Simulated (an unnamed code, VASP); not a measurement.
## Two plane-wave programs on Si16C

```
Si C
1.0
     0.00000    5.43000    5.43000
     5.43000    0.00000    5.43000
     5.43000    5.43000    0.00000
Si C
16 1
Direct
  0.05527 0.98166 0.98164
  0.12052 0.13397 0.13348
  0.99209 0.00501 0.50639
  0.11765 0.13931 0.61970
  0.99205 0.50698 0.00503
  0.11763 0.61976 0.13980
  0.98284 0.51347 0.51396
  0.12196 0.63142 0.63135
  0.49435 0.99865 0.99846
  0.70153 0.06878 0.06878
  0.48340 0.04481 0.49827
  0.61898 0.14233 0.63206
  0.48347 0.49766 0.04541
  0.61881 0.63247 0.14221
  0.49592 0.51618 0.51612
  0.60868 0.64660 0.64730
  0.56263 0.22890 0.22948
```

Alike in both runs: functional r2SCAN; dispersion D3(BJ); k mesh 2 × 2 × 2; occupations fermi-dirac, width 0.02 eV; collinear spin.

The unnamed code relaxed the structure, and its values are those at the end. VASP's run is a single point on that final structure, the one shown.

|  | VASP | unnamed code |
| --- | --- | --- |
| version | VASP 6.6.1 | unnamed code |
| potentials or method | VASP PAW PBE potentials, release 64 (Si, C) | scalar-relativistic, plane waves, PAW |
| plane-wave cutoff (eV) | 520 | 500 |
| valence electrons in the cell | 68 | 68 |

```csv
,VASP,unnamed code,unnamed code less VASP
rms of the force components (eV/Å),0.009,0.007,-0.0013
net moment per atom (μB),0.00,0.00,0.000
```

VASP's potentials were made for PBE, not for r2SCAN. The unnamed code's warnings: dispersion damping borrowed, filled band counts differ across k points, magnetization residual over threshold, seeded moment not kept.

The k mesh is coarse, so the values compare programs but aren't converged.

Run times:

|  | unnamed code | VASP |
| --- | --- | --- |
| wall time | 23 min | not given |
| run on | 4 threads | 1 core |
| processor | AMD EPYC (Zen 3) | Intel Xeon 8259CL |
| launch command | `dft run input.yaml --threads 4 --pin off --max-ram 10240MiB --backend cpu --events-out ev --progress --plain --runs-dir out` | `mpirun -np 1 vasp_std > vasp.out` |

Each run was timed once on a shared host, so it is rough. The unnamed code's time covers its whole relaxation, of 12 steps. The unnamed code was a development build. These times show the scale of the cost.
